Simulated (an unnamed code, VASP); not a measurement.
## ZrO2 in VASP and in the unnamed code

File INCAR:

```
PREC = Accurate ; ENCUT = 600
EDIFF = 1E-6 ; ISMEAR = 0
SIGMA = 0.02 ; LREAL = F
LASPH = T ; NELM = 120
ALGO = Normal ; ISIF = 2
LWAVE = F ; LCHARG = T
GGA = PE ; LELF = T
LVHAR = T ; NBANDS = 60
GGA_COMPAT = F
```

File KPOINTS:

```
regular mesh
0
Gamma
  6 6 6
```

POSCAR

```
ZrO2
1.0
    5.1400000000      0.0000000000      0.0000000000
    0.0000000000      5.2000000000      0.0000000000
   -0.8565003000      0.0000000000      5.2303353000
Zr O
4 8
Direct
    0.2754000000      0.0395000000      0.2083000000
    0.7246000000      0.5395000000      0.2917000000
    0.7246000000      0.9605000000      0.7917000000
    0.2754000000      0.4605000000      0.7083000000
    0.0700000000      0.3317000000      0.3447000000
    0.9300000000      0.8317000000      0.1553000000
    0.9300000000      0.6683000000      0.6553000000
    0.0700000000      0.1683000000      0.8447000000
    0.4496000000      0.7569000000      0.4792000000
    0.5504000000      0.2569000000      0.0208000000
    0.5504000000      0.2431000000      0.5208000000
    0.4496000000      0.7431000000      0.9792000000
```

Input for the unnamed code:

```yaml
crystal:
  lattice:
    - [5.14, 0.0, 0.0]
    - [0.0, 5.2, 0.0]
    - [-0.8565003, 0.0, 5.2303353]
  atoms:
    - { symbol: Zr, position: [0.2754, 0.0395, 0.2083] }
    - { symbol: Zr, position: [0.7246, 0.5395, 0.2917] }
    - { symbol: Zr, position: [0.7246, 0.9605, 0.7917] }
    - { symbol: Zr, position: [0.2754, 0.4605, 0.7083] }
    - { symbol: O, position: [0.07, 0.3317, 0.3447] }
    - { symbol: O, position: [0.93, 0.8317, 0.1553] }
    - { symbol: O, position: [0.93, 0.6683, 0.6553] }
    - { symbol: O, position: [0.07, 0.1683, 0.8447] }
    - { symbol: O, position: [0.4496, 0.7569, 0.4792] }
    - { symbol: O, position: [0.5504, 0.2569, 0.0208] }
    - { symbol: O, position: [0.5504, 0.2431, 0.5208] }
    - { symbol: O, position: [0.4496, 0.7431, 0.9792] }
basis:
  ecutwfc: 420
kpoints:
  mp_grid: { grid: [6, 6, 6] }
hamiltonian:
  xc: pbe
  pseudopotentials: { kind: paw, paw: { folder: soft_1 } }
scf:
  occupations: { method: gaussian, width: 0.02 }
output:
  forces: true
  stress: true
  eigenvalues: true
  write_density: true
  write_potential: true
  elf: true
  volumetric_format: npy
```

Alike in both runs: task single point; functional PBE; k mesh 6 × 6 × 6; occupations gaussian, width 0.02 eV; no spin polarisation.

|  | VASP | unnamed code |
| --- | --- | --- |
| version | VASP 6.6.1 | unnamed code |
| potentials or method | VASP PAW PBE potentials, release 64 (Zr_sv, O), cutoff 600 eV | scalar-relativistic, plane waves, PAW |
| valence electrons in the cell | 96 | 96 |

```csv
,VASP,unnamed code,unnamed code less VASP
gap on the k mesh at the Fermi level (eV),3.72,3.73,+0.010
least direct gap on the mesh (eV),3.79,3.80,+0.010
pressure (GPa),6.8,6.7,-0.15
"traceless stress, the component that is largest in VASP (GPa)",0.13,0.09,-0.037
rms of the force components (eV/Å),0.113,0.107,-0.0053
```

Atom by atom the forces differ by 0.009 eV/Å (rms over components). With one functional, cell and mesh, what is left measures potentials, basis and numerics.

Run times:

- unnamed code: 16 s of wall time on 4 threads of an Arm Neoverse V1, started by `dft run input.yaml --threads 4 --pin off --max-ram 12288MiB --backend cpu --events-out ev --progress --plain --runs-dir out`.

Each time is that of a single run on a shared host, so it is rough. A time includes anything else that the run computed. The unnamed code was a development build.
